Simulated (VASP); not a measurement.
# CoSi2 in VASP: a series of runs, part 2 of 2

VASP 6.6.1. The steps go on from the part before.

## Step 3: Single point, PBEsol

Contents of INCAR:

```
ALGO = Normal ; DIPOL = 0.5 0.5 0.500
EDIFF = 1E-7 ; ENCUT = 520
GGA = PS ; IDIPOL = 3
ISIF = 2 ; ISMEAR = 0
LASPH = True ; LCHARG = False
LDIPOL = True ; LREAL = Auto
LWAVE = False ; NBANDS = 66
NELM = 60 ; PREC = Accurate
SIGMA = 0.1
```

Contents of KPOINTS:

```
k-points
0
Gamma
  9 7 1
```

Contents of POSCAR:

```
CoSi2
1.0
    3.7565103887      0.0000000000      0.0000000000
    0.0000000000      5.3125079389      0.0000000000
    0.0000000000      0.0000000000     24.3912759718
Co Si
6 12
Direct
    0.5000000000      0.5000000000      0.3070980835
    0.0000000000      0.0000000000      0.3854026803
    0.5000000000      0.5000000000      0.4612022560
    0.0000000000      0.0000000000      0.5387977470
    0.5000000000      0.5000000000      0.6145973065
    0.0000000000      0.0000000000      0.6929019119
    0.0000000000      0.7473744606      0.3104569857
    0.0000000000      0.2526255394      0.3104569857
    0.5000000000      0.2515188090      0.3839254959
    0.5000000000      0.7484811910      0.3839254959
    0.0000000000      0.7484948834      0.4620736232
    0.0000000000      0.2515051166      0.4620736232
    0.5000000000      0.2484949709      0.5379263873
    0.5000000000      0.7515050291      0.5379263873
    0.0000000000      0.7515187979      0.6160745008
    0.0000000000      0.2484812021      0.6160745008
    0.5000000000      0.2473744304      0.6895430146
    0.5000000000      0.7526255696      0.6895430146
```

Potentials or basis: VASP PAW PBE potentials, release 64 (Co, Si).

On the command line:

```bash
$ cat potpaw_PBE.64/Co/POTCAR potpaw_PBE.64/Si/POTCAR > POTCAR
$ mpirun -np 1 vasp_std > vasp.out
```

OUTCAR:

```text
EDIFF = 1E-7
   ENCUT = 520
   GGA = PS
   ISIF = 2
   ISMEAR = 0
   LASPH = True
   LREAL = Auto
   NELM = 60
   PREC = Accurate

 ion  position               nearest neighbor table
   1  0.500  0.500  0.307-   9 2.29  10 2.29   7 2.29   8 2.29   7 2.29   8 2.29
   2  0.000  0.000  0.385-   7 2.27   8 2.27  11 2.30  12 2.30   9 2.31  10 2.31   9 2.31  10 2.31

   3  0.500  0.500  0.461-  11 2.30  12 2.30  11 2.30  12 2.30  13 2.30  14 2.30   9 2.30  10 2.30

   4  0.000  0.000  0.539-  13 2.30  14 2.30  13 2.30  14 2.30  11 2.30  12 2.30  15 2.30  16 2.30

   5  0.500  0.500  0.615-  17 2.27  18 2.27  13 2.30  14 2.30  15 2.31  16 2.31  15 2.31  16 2.31

   6  0.000  0.000  0.693-  15 2.29  16 2.29  17 2.29  18 2.29  17 2.29  18 2.29
   7  0.000  0.747  0.310-   2 2.27   1 2.29   1 2.29  10 2.60  10 2.60   8 2.63   8 2.68
   8  0.000  0.253  0.310-   2 2.27   1 2.29   1 2.29   9 2.60   9 2.60   7 2.63   7 2.68
   9  0.500  0.252  0.384-   1 2.29   3 2.30   2 2.31   2 2.31   8 2.60   8 2.60  10 2.64  10 2.67
                            12 2.68  12 2.68
  10  0.500  0.748  0.384-   1 2.29   3 2.30   2 2.31   2 2.31   7 2.60   7 2.60   9 2.64   9 2.67
                            11 2.68  11 2.68
  11  0.000  0.748  0.462-   3 2.30   3 2.30   2 2.30   4 2.30  14 2.64  14 2.64  12 2.64  12 2.67
                            10 2.68  10 2.68
  12  0.000  0.252  0.462-   3 2.30   3 2.30   2 2.30   4 2.30  13 2.64  13 2.64  11 2.64  11 2.67
[... 1558 lines left out ...]

 vacuum level on the upper side and lower side of the slab       (xc-potential included)        -0.105        -0.105

  FORCE on cell =-STRESS in cart. coord.  units (eV):
  Direction    XX          YY          ZZ          XY          YZ          ZX
  --------------------------------------------------------------------------------------
  -------------------------------------------------------------------------------------
  Total       -4.7501664     -2.2722037      0.2372605      0.0000000      0.0000000      0.0000000
  in kB      -15.6351013     -7.4789244      0.7809395      0.0000000      0.0000000      0.0000000
  external PRESSURE =      -7.4443620 kB  Pullay stress =       0.0000000 kB

 VOLUME and BASIS-vectors are now :
 -----------------------------------------------------------------------------
  energy-cutoff  :      520.00
  volume of cell :      486.76
      direct lattice vectors                 reciprocal lattice vectors
     3.756510389  0.000000000  0.000000000     0.266204508  0.000000000  0.000000000
     0.000000000  5.312507939  0.000000000     0.000000000  0.188235013  0.000000000
     0.000000000  0.000000000 24.391275972     0.000000000  0.000000000  0.040998265

 POSITION                                       TOTAL-FORCE (eV/Angst)
 -----------------------------------------------------------------------------------
      1.87826      2.65625      7.49051         0.000000      0.000000     -0.024151
      0.00000      0.00000      9.40046         0.000000      0.000000      0.015567
      1.87826      2.65625     11.24931         0.000000      0.000000      0.005148
      0.00000      0.00000     13.14196         0.000000      0.000000     -0.005148
      1.87826      2.65625     14.99081         0.000000      0.000000     -0.015567
      0.00000      0.00000     16.90076         0.000000      0.000000      0.024151
[... 10 lines left out ...]
      1.87826      1.31418     16.81883         0.000000      0.025293      0.010467
      1.87826      3.99833     16.81883        -0.000000     -0.025293      0.010467
 -----------------------------------------------------------------------------------
    total drift:                                0.000000      0.000000      0.000040

  FREE ENERGIE OF THE ION-ELECTRON SYSTEM (eV)
  ---------------------------------------------------
  free  energy   TOTEN  =      -121.0015612795 eV

  energy  without entropy=     -120.9647651682  energy(sigma->0) =     -120.98316322

 vacuum level on the upper side and lower side of the slab         7.019         7.019
```

stdout:

```text
POSCAR found type information on POSCAR CoSi
 POSCAR found :  2 types and      18 ions
 scaLAPACK will be used
 -----------------------------------------------------------------------------
|                                                                             |
|                                                                             |
|     You enforced a specific xc type in the INCAR file but a different       |
|     I HOPE YOU KNOW WHAT YOU ARE DOING!                                     |
|                                                                             |
 -----------------------------------------------------------------------------

 LDA part: xc-table for (Slater+PW92), standard interpolation
 POSCAR, INCAR and KPOINTS ok, starting setup
 FFT: planning ... GRIDC
 FFT: planning ... GRID_SOFT
 FFT: planning ... GRID
 WAVECAR not read
 entering main loop
```

Wall time 17 min (1 thread of Intel Xeon 6975P-C (Granite Rapids), shared host); peak memory 0.7 GiB.

Results:

```
Free energy            : -121.0016 eV
Largest force          : 0.027 eV/Å
Band gap on the k mesh : zero (bands 51 and 52 overlap by 1.35 eV)
```

Forces in eV/Å, atoms in the order of the input:
```
Co   0.000  0.000 -0.024
Co   0.000  0.000  0.016
Co   0.000  0.000  0.005
Co   0.000  0.000 -0.005
Co   0.000  0.000 -0.016
Co   0.000  0.000  0.024
Si   0.000  0.025 -0.010
Si   0.000 -0.025 -0.010
Si   0.000 -0.008  0.001
Si   0.000  0.008  0.001
Si   0.000 -0.004  0.000
Si   0.000  0.004  0.000
Si   0.000 -0.004  0.000
Si   0.000  0.004  0.000
Si   0.000 -0.008 -0.001
Si   0.000  0.008 -0.001
Si   0.000  0.025  0.010
Si   0.000 -0.025  0.010
```

Caveat: the PAW data sets were made with another functional, which shifts forces and pressure a little. Spin polarisation is off, so any magnetic state and its effect on volume and gap are missing.
